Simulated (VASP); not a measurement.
Set up this calculation in VASP 6.6.1, as the native input.

- Task: single point
- Functional: PBE
- Potentials or basis: VASP PAW PBE potentials, release 64 (Mg_sv, O)
- Cutoff: 840 eV
- k mesh: 8 × 8 × 8
- Occupations: gaussian, width 0.02 eV
- Spin: no spin polarisation
- Dipole correction: no
- Further INCAR settings: ALGO = Normal; EDIFF = 1e-06; NBANDS = 31

The structure of MgO2 lies in POSCAR:

```
MgO2
1.0
   -2.0093454498      2.0093454498      2.3806692627
    2.0093454498     -2.0093454498      2.3806692627
    2.0093454498      2.0093454498     -2.3806692627
Mg O
2 4
Direct
    0.2500000000      0.2500000000      0.0000000000
    0.7500000000      0.7500000000      0.0000000000
    0.1239212499      0.6239212499      0.7478424999
    0.6239212499      0.8760787501      0.5000000000
    0.8760787501      0.3760787501      0.2521575001
    0.3760787501      0.1239212499      0.5000000000
```

These files were run (other wordings do the same):

INCAR

```
SYSTEM = MgO2
  PREC = Accurate
  ENCUT = 840
  EDIFF = 1E-6
  ISMEAR = 0
  SIGMA = 0.02
  LREAL = .False.
  LASPH = .True.
  NELM = 120
  ALGO = Normal
  ISIF = 2
  LWAVE = .False.
  LCHARG = .False.
  GGA = PE
  NBANDS = 31
  GGA_COMPAT = .False.
```

KPOINTS

```
regular mesh
0
Gamma
  8 8 8
  0 0 0
```

Potentials or basis: VASP PAW PBE potentials, release 64 (Mg_sv, O).

Launch:

```bash
$ cat potpaw_PBE.64/Mg_sv/POTCAR potpaw_PBE.64/O/POTCAR > POTCAR
$ mpirun -np 1 vasp_std > vasp.out
```

Results of the run:

```
Pressure               : 94.7 GPa
Largest force          : 0.157 eV/Å
Band gap on the k mesh : 3.75 eV (least direct gap 4.72 eV)
```

Caveat: the cell stands under pressure.

It took 120 s on 1 thread of AMD EPYC 7R43 64-Core Processor (Zen 3), on a shared host, peak memory 0.22 GiB.
